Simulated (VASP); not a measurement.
# ZnO in VASP: further runs

ZnO is run at these levels: PBE+D3(BJ); tasks: single point.

Program: VASP 6.6.1. These are calculated values, not measurements. Logs are shortened: lines on timing, memory, paths and dates and some standing lists are left out, and cuts for length are marked.

## Step 1: The cell of the first run

The cell holds a slab with vacuum, 2 atoms: a = 3.191 Å, b = 3.191 Å, c = 28.000 Å, α = 90.00°, β = 90.00°, γ = 120.00°.

## Step 2: Single point, PBE+D3(BJ)

The input, INCAR:

```
PREC     = Accurate       # precision mode
ENCUT    = 520            # plane-wave cutoff, eV
EDIFF    = 1E-6           # SCF threshold, eV
ISMEAR   = 0              # smearing method
SIGMA    = 0.02           # smearing width, eV
LREAL    = F              # projectors in reciprocal space
LASPH    = T              # aspherical terms in the spheres
NELM     = 120            # most SCF steps
ALGO     = Normal         # electronic algorithm
ISIF     = 2              # what is computed and relaxed
LWAVE    = F              # write WAVECAR
LCHARG   = T              # write CHGCAR
LDIPOL   = T            
IDIPOL   = 3            
DIPOL    = 0.5 0.5 0.500
GGA      = PE             # functional
IVDW     = 12             # dispersion correction
LELF     = T              # ELF
LVHAR    = T            
LVACPOTAV= T            
NBANDS   = 16             # bands
GGA_COMPAT= F            
NELMDL   = -8
```

The input, KPOINTS:

```
regular mesh
0
Gamma
  9 9 1
```

The input, POSCAR:

```
ZnO
1.0
    3.1910000000      0.0000000000      0.0000000000
   -1.5955000000      2.7634870635      0.0000000000
    0.0000000000      0.0000000000     28.0000000000
Zn O
1 1
Direct
    0.3333333333      0.6666666667      0.5025535714
    0.6666666667      0.3333333333      0.4974464286
```

Potentials or basis: VASP PAW PBE potentials, release 64 (Zn, O).

Run with:

```bash
$ cat potpaw_PBE.64/Zn/POTCAR potpaw_PBE.64/O/POTCAR > POTCAR
$ mpirun -np 1 vasp_std > vasp.out
```

OUTCAR:

```text
PREC = Accurate
   ENCUT = 520
   EDIFF = 1E-6
   ISMEAR = 0
   LREAL = F
   LASPH = T
   NELM = 120
   ISIF = 2
   GGA = PE
   IVDW = 12
   NELMDL = -8
 IVDW          = 12

 ion  position               nearest neighbor table
   1  0.333  0.667  0.503-   2 1.85   2 1.85   2 1.85
   2  0.667  0.333  0.497-   1 1.85   1 1.85   1 1.85

  LATTYP: Found a hexagonal cell.
 ALAT       =     3.1910000000
 C/A-ratio  =     8.7746787841

  Lattice vectors:

 A1 = (   3.1910000000,   0.0000000000,   0.0000000000)
 A2 = (  -1.5955000000,   2.7634870635,   0.0000000000)
 A3 = (   0.0000000000,   0.0000000000,  28.0000000000)

Analysis of symmetry for initial positions (statically):
=====================================================================
 Subroutine PRICEL returns:
 Original cell was already a primitive cell.

 Routine SETGRP: Setting up the symmetry group for a
 hexagonal supercell.

 Subroutine GETGRP returns: Found  6 space group operations
 (whereof  6 operations were pure point group operations)
 out of a pool of 24 trial point group operations.

The static configuration has the point symmetry C_3v.

Analysis of symmetry for dynamics (positions and initial velocities):
=====================================================================
 Subroutine PRICEL returns:
 Original cell was already a primitive cell.

 Routine SETGRP: Setting up the symmetry group for a
 hexagonal supercell.

 Subroutine GETGRP returns: Found  6 space group operations
 (whereof  6 operations were pure point group operations)
 out of a pool of 24 trial point group operations.

The dynamic configuration has the point symmetry C_3v.

 Subroutine INISYM returns: Found  6 space group operations
 (whereof  6 operations are pure point group operations),
 and found     1 'primitive' translations

----------------------------------------------------------------------------------------

                                     Primitive cell

  volume of cell :     246.9120

  direct lattice vectors                    reciprocal lattice vectors
     3.191000000  0.000000000  0.000000000     0.313381385  0.180930827  0.000000000
    -1.595500000  2.763487063  0.000000000     0.000000000  0.361861654  0.000000000
     0.000000000  0.000000000 28.000000000     0.000000000  0.000000000  0.035714286

  length of vectors
     3.191000000  3.191000000 28.000000000     0.361861654  0.361861654  0.035714286

  position of ions in fractional coordinates (direct lattice)
     0.333333333  0.666666667  0.502553571
     0.666666667  0.333333333  0.497446429

[... 69 lines left out ...]
   ISIF   =      2    stress and relaxation
   ISYM   =      2    0-nonsym 1-usesym 2-fastsym
   POTIM  = 0.5000    time-step for ionic-motion
   TEBEG  =    0.0;   TEEND  =   0.0 temperature during run
   PSTRESS=    0.0 pullay stress
   NELECT =      18.0000    total number of electrons
   NUPDOWN=      -1.0000    fix difference up-down
   EMIN   =  10.00;   EMAX   =-10.00  energy-range for DOS
   EFERMI =   0.00;   METHOD = LEGACY
   ISMEAR =     0;   SIGMA  =   0.02  broadening in eV -4-tet -1-fermi 0-gaus
   EFERMI_NEDOS =   21; number of points for ismear=-14 and -15
   IALGO  =     38    algorithm
   IMIX   =      4    mixing-type and parameters
     AMIX     =   0.40;   BMIX     =  1.00
     AMIX_MAG =   1.60;   BMIX_MAG =  1.00
  volume/ion in A,a.u.               =     123.46       833.12
  Fermi-wavevector in a.u.,A,eV,Ry     =   0.683888  1.292361  6.363481  0.467703
  Thomas-Fermi vector in A             =   1.763382
   LORBIT       =      0    0 simple, 1 ext, 2 COOP (PROOUT), +10 PAW based schemes
   GGA     = PE    functional components
   LHFCALC =     F    Hartree Fock is set to
   AEXX    =    0.0000 exact exchange contribution
   IVDW    =    12    specifies the selected vdW correction
   LEPSILON=     F    determine dielectric tensor
   LRPA    =     F    only Hartree local field effects (RPA)
 non-spin polarized calculation
 Gauss-broadening in eV      SIGMA  =   0.02
  energy-cutoff  :      520.00
  volume of cell :      246.91
 maximum number of plane-waves:      6690
 NGX is ok and might be reduce to    24
   NGX = 11   NGY = 11   NGZ =105

 dipolmoment           0.000000      0.000000      0.000000 electrons x Angstroem

 number of electron      17.9999996 magnetization

 dipolmoment           0.000000      0.000000     -0.044345 electrons x Angstroem

 Free energy of the ion-electron system (eV)
  ---------------------------------------------------
  ext. energy  EPLUGINS =         0.00000000
  ---------------------------------------------------
  free energy    TOTEN  =        -8.37958777 eV

  energy without entropy =       -8.37958777  energy(sigma->0) =       -8.37958777

 E-fermi :  -4.1746     XC(G=0):  -1.4943

 val. band max:       -4.3131935159   @ k =   0.0000   0.0000   0.0000
 cond. band min:      -2.7043078719   @ k =   0.0000   0.0000   0.0000
 fundamental gap:      1.6088856440
 Fermi energy:        -4.1746271498

 k-point     1 :       0.0000    0.0000    0.0000
  band No.  band energies     occupation
      1     -22.3908      2.00000
      2     -10.8989      2.00000
      3     -10.8989      2.00000
      4      -9.3297      2.00000
      5      -9.2355      2.00000
      6      -9.2355      2.00000
[... 205 lines left out ...]
      3      -9.8579      2.00000
      4      -9.6494      2.00000
      5      -9.3075      2.00000
      6      -8.5057      2.00000
[... 8 lines left out ...]
     15       6.6873      0.00000
     16       6.7492      0.00000

------------------------ aborting loop because EDIFF is reached ----------------------------------------

 Edisp (eV)   -0.17158

 E8    (eV) :    -0.0688

  FORCE on cell =-STRESS in cart. coord.  units (eV):
  Direction    XX          YY          ZZ          XY          YZ          ZX
  --------------------------------------------------------------------------------------
  -------------------------------------------------------------------------------------
  Total       2.41053     2.41053    -0.06312    -0.00000     0.00000     0.00000
  in kB      15.64161    15.64161    -0.40956    -0.00000     0.00000     0.00000
  external pressure =       10.29 kB  Pullay stress =        0.00 kB

 VOLUME and BASIS-vectors are now :
 -----------------------------------------------------------------------------
  energy-cutoff  :      520.00
  volume of cell :      246.91
      direct lattice vectors                 reciprocal lattice vectors
     3.191000000  0.000000000  0.000000000     0.313381385  0.180930827  0.000000000
    -1.595500000  2.763487063  0.000000000     0.000000000  0.361861654  0.000000000
     0.000000000  0.000000000 28.000000000     0.000000000  0.000000000  0.035714286

 POSITION                                       TOTAL-FORCE (eV/Angst)
 -----------------------------------------------------------------------------------
     -0.00000      1.84232     14.07150        -0.000000      0.000000     -0.284134
      1.59550      0.92116     13.92850         0.000000     -0.000000      0.284134
 -----------------------------------------------------------------------------------
    total drift:                                0.000001     -0.000001     -0.000635

  FREE ENERGIE OF THE ION-ELECTRON SYSTEM (eV)
  ---------------------------------------------------
  free  energy   TOTEN  =        -8.5511680059 eV

  energy  without entropy=       -8.5511680059  energy(sigma->0) =       -8.55116801

 vacuum level on the upper side and lower side of the slab         0.151         1.061
```

stdout:

```text
POSCAR found type information on POSCAR ZnO
 POSCAR found :  2 types and       2 ions
 scaLAPACK will be used
 LDA part: xc-table for (Slater+PW92), standard interpolation
 POSCAR, INCAR and KPOINTS ok, starting setup
 FFT: planning ... GRIDC
 FFT: planning ... GRID_SOFT
 FFT: planning ... GRID
 WAVECAR not read
 entering main loop
 -----------------------------------------------------------------------------
|                                                                             |
|           W    W    AA    RRRRR   N    N  II  N    N   GGGG   !!!           |
|           W    W   A  A   R    R  NN   N  II  NN   N  G    G  !!!           |
|           W    W  A    A  R    R  N N  N  II  N N  N  G       !!!           |
|           W WW W  AAAAAA  RRRRR   N  N N  II  N  N N  G  GGG   !            |
|           WW  WW  A    A  R   R   N   NN  II  N   NN  G    G                |
|           W    W  A    A  R    R  N    N  II  N    N   GGGG   !!!           |
|                                                                             |
|     Did not find any points to average over, which means that no vacuum     |
|     field-free region was found. Please increase the size of  your cell     |
|     in the dimension of the dipole correction to obtain accurate            |
|     workfunction values.                                                    |
|                                                                             |
 -----------------------------------------------------------------------------
```

It took 81 s on 1 thread of Intel Xeon 8481C, shared host; peak memory 0.36 GiB.

Results:

```yaml
Free_energy: -8.5512 eV
Largest_force: 0.284 eV/Å
Band_gap_on_the_k_mesh: 1.61 eV
Dispersion_energy_per_atom: -0.086 eV
```

Forces on the atoms (eV/Å):
```
Zn   0.000  0.000 -0.284
O    0.000  0.000  0.284
```

## Step 3: Single point, PBE+D3(BJ)

This run uses another cell than the first one.

The input, INCAR:

```
SYSTEM = ZnO
PREC     = Accurate       ! precision mode
ENCUT    = 520            ! plane-wave cutoff, eV
EDIFF    = 1E-6           ! SCF threshold, eV
ISMEAR   = 0              ! smearing method
SIGMA    = 0.02           ! smearing width, eV
LREAL    = .False.        ! projectors in reciprocal space
LASPH    = .True.         ! aspherical terms in the spheres
NELM     = 120            ! most SCF steps
ALGO     = Normal         ! electronic algorithm
ISIF     = 2              ! what is computed and relaxed
LWAVE    = .False.        ! write WAVECAR
LCHARG   = .False.        ! write CHGCAR
LDIPOL   = .True.       
IDIPOL   = 3            
DIPOL    = 0.5 0.5 0.500
GGA      = PE             ! functional
IVDW     = 12             ! dispersion correction
NBANDS   = 16             ! bands
GGA_COMPAT= .False.      
NELMDL   = -8
```

The input, KPOINTS:

```
regular mesh
0
Gamma
  9 9 1
  0 0 0
```

The input, POSCAR:

```
ZnO
1.0
    3.4020000000      0.0000000000      0.0000000000
   -1.7010000000      2.9462184237      0.0000000000
    0.0000000000      0.0000000000     28.0000000000
Zn O
1 1
Direct
    0.3333333333      0.6666666667      0.5178571429
    0.6666666667      0.3333333333      0.4821428571
```

Potentials or basis: VASP PAW PBE potentials, release 64 (Zn, O).

Run with:

```bash
$ cat potpaw_PBE.64/Zn/POTCAR potpaw_PBE.64/O/POTCAR > POTCAR
$ mpirun -np 1 vasp_std > vasp.out
```

OUTCAR:

```text
SYSTEM = ZnO
   PREC = Accurate
   ENCUT = 520
   EDIFF = 1E-6
   ISMEAR = 0
   LREAL = .False.
   LASPH = .True.
   NELM = 120
   ISIF = 2
   GGA = PE
   IVDW = 12
   NELMDL = -8
 IVDW          = 12

 ion  position               nearest neighbor table
   1  0.333  0.667  0.518-   2 2.20   2 2.20   2 2.20
   2  0.667  0.333  0.482-   1 2.20   1 2.20   1 2.20

  LATTYP: Found a hexagonal cell.
 ALAT       =     3.4020000000
 C/A-ratio  =     8.2304526749

  Lattice vectors:

 A1 = (   3.4020000000,   0.0000000000,   0.0000000000)
 A2 = (  -1.7010000000,   2.9462184237,   0.0000000000)
 A3 = (   0.0000000000,   0.0000000000,  28.0000000000)

Analysis of symmetry for initial positions (statically):
=====================================================================
 Subroutine PRICEL returns:
 Original cell was already a primitive cell.

 Routine SETGRP: Setting up the symmetry group for a
 hexagonal supercell.

 Subroutine GETGRP returns: Found  6 space group operations
 (whereof  6 operations were pure point group operations)
 out of a pool of 24 trial point group operations.

The static configuration has the point symmetry C_3v.

Analysis of symmetry for dynamics (positions and initial velocities):
=====================================================================
 Subroutine PRICEL returns:
 Original cell was already a primitive cell.

 Routine SETGRP: Setting up the symmetry group for a
 hexagonal supercell.

 Subroutine GETGRP returns: Found  6 space group operations
 (whereof  6 operations were pure point group operations)
 out of a pool of 24 trial point group operations.

The dynamic configuration has the point symmetry C_3v.

 Subroutine INISYM returns: Found  6 space group operations
 (whereof  6 operations are pure point group operations),
 and found     1 'primitive' translations

----------------------------------------------------------------------------------------
[... 105 lines left out ...]
   GGA     = PE    functional components
   LHFCALC =     F    Hartree Fock is set to
   AEXX    =    0.0000 exact exchange contribution
   IVDW    =    12    specifies the selected vdW correction
   LEPSILON=     F    determine dielectric tensor
   LRPA    =     F    only Hartree local field effects (RPA)
 non-spin polarized calculation
 Gauss-broadening in eV      SIGMA  =   0.02
  energy-cutoff  :      520.00
  volume of cell :      280.64
 maximum number of plane-waves:      7595
 NGX is ok and might be reduce to    28
   NGX = 13   NGY = 13   NGZ =105

 dipolmoment           0.000000      0.000000      0.000000 electrons x Angstroem

 number of electron      17.9999992 magnetization

 dipolmoment           0.000000      0.000000     -0.261426 electrons x Angstroem

 Free energy of the ion-electron system (eV)
  ---------------------------------------------------
  ext. energy  EPLUGINS =         0.00000000
  ---------------------------------------------------
  free energy    TOTEN  =        -6.45497234 eV

  energy without entropy =       -6.45497234  energy(sigma->0) =       -6.45497234

 E-fermi :  -5.2373     XC(G=0):  -1.5457

 val. band max:       -5.3640105938   @ k =   0.0000   0.0000   0.0000
 cond. band min:      -4.7878273686   @ k =   0.0000   0.0000   0.0000
 fundamental gap:      0.5761832252
 Fermi energy:        -5.2373272517

 k-point     1 :       0.0000    0.0000    0.0000
  band No.  band energies     occupation
      1     -21.2072      2.00000
      2     -10.8341      2.00000
      3     -10.7958      2.00000
      4     -10.7958      2.00000
      5     -10.5596      2.00000
      6     -10.5596      2.00000
[... 205 lines left out ...]
      3     -10.6384      2.00000
      4     -10.6188      2.00000
      5     -10.5089      2.00000
      6     -10.3923      2.00000
[... 8 lines left out ...]
     15       3.9349      0.00000
     16       4.1905      0.00000

------------------------ aborting loop because EDIFF is reached ----------------------------------------

 vacuum level on the upper side and lower side of the slab       (xc-potential included)        -2.322         2.308

 Edisp (eV)   -0.14737

 E8    (eV) :    -0.0596

  FORCE on cell =-STRESS in cart. coord.  units (eV):
  Direction    XX          YY          ZZ          XY          YZ          ZX
  --------------------------------------------------------------------------------------
  -------------------------------------------------------------------------------------
  Total      -3.62069    -3.62069    -3.91687     0.00000    -0.00000    -0.00000
  in kB     -20.67020   -20.67020   -22.36106     0.00000    -0.00000    -0.00000
  external pressure =      -21.23 kB  Pullay stress =        0.00 kB

 VOLUME and BASIS-vectors are now :
 -----------------------------------------------------------------------------
  energy-cutoff  :      520.00
  volume of cell :      280.64
      direct lattice vectors                 reciprocal lattice vectors
     3.402000000  0.000000000  0.000000000     0.293944738  0.169709074  0.000000000
    -1.701000000  2.946218424  0.000000000     0.000000000  0.339418148  0.000000000
     0.000000000  0.000000000 28.000000000     0.000000000  0.000000000  0.035714286

 POSITION                                       TOTAL-FORCE (eV/Angst)
 -----------------------------------------------------------------------------------
     -0.00000      1.96415     14.50000        -0.000000      0.000000     -3.918211
      1.70100      0.98207     13.50000         0.000000      0.000000      3.918211
 -----------------------------------------------------------------------------------
    total drift:                               -0.000002      0.000001      0.000082

  FREE ENERGIE OF THE ION-ELECTRON SYSTEM (eV)
  ---------------------------------------------------
  free  energy   TOTEN  =        -6.6023472219 eV

  energy  without entropy=       -6.6023472219  energy(sigma->0) =       -6.60234722

 vacuum level on the upper side and lower side of the slab        -1.794         2.925
```

OSZICAR:

```text
N       E                     dE             d eps       ncg     rms          rms(c)
DAV:   1     0.112747985670E+03    0.11275E+03   -0.65029E+03   384   0.813E+02
DAV:   2     0.102414244774E+02   -0.10251E+03   -0.95339E+02   528   0.185E+02
DAV:   3    -0.886379916815E+01   -0.19105E+02   -0.18701E+02   408   0.781E+01
[... 19 lines left out ...]
DAV:  23    -0.645496091252E+01   -0.14205E-04   -0.51308E-07   376   0.474E-03    0.210E-03
DAV:  24    -0.645496884628E+01   -0.79338E-05   -0.36389E-07   336   0.380E-03    0.291E-04
DAV:  25    -0.645497082097E+01   -0.19747E-05   -0.12001E-07   384   0.203E-03    0.742E-04
DAV:  26    -0.645497190314E+01   -0.10822E-05   -0.30268E-08   320   0.971E-04    0.258E-04
DAV:  27    -0.645497233767E+01   -0.43453E-06   -0.14880E-08   368   0.638E-04
   1 F= -.66023472E+01 E0= -.66023472E+01  d E =-.104802E-20
```

stdout:

```text
POSCAR found type information on POSCAR ZnO
 POSCAR found :  2 types and       2 ions
 scaLAPACK will be used
 LDA part: xc-table for (Slater+PW92), standard interpolation
 POSCAR, INCAR and KPOINTS ok, starting setup
 FFT: planning ... GRIDC
 FFT: planning ... GRID_SOFT
 FFT: planning ... GRID
 WAVECAR not read
 entering main loop
```

Run time: 94 s. Hardware: 1 thread of Intel Xeon 8481C, shared host; peak memory 0.41 GiB.

Results:

* Free energy: -6.6023 eV
* Largest force: 3.918 eV/Å
* Band gap on the k mesh: 0.58 eV
* Dispersion energy per atom: -0.074 eV

Forces in eV/Å, atoms in the order of the input:
```
Zn   0.000  0.000 -3.918
O    0.000  0.000  3.918
```

Caveat: semilocal functionals underestimate gaps, and a narrow one can read as zero.

(Part 1 of 2 ends here.)
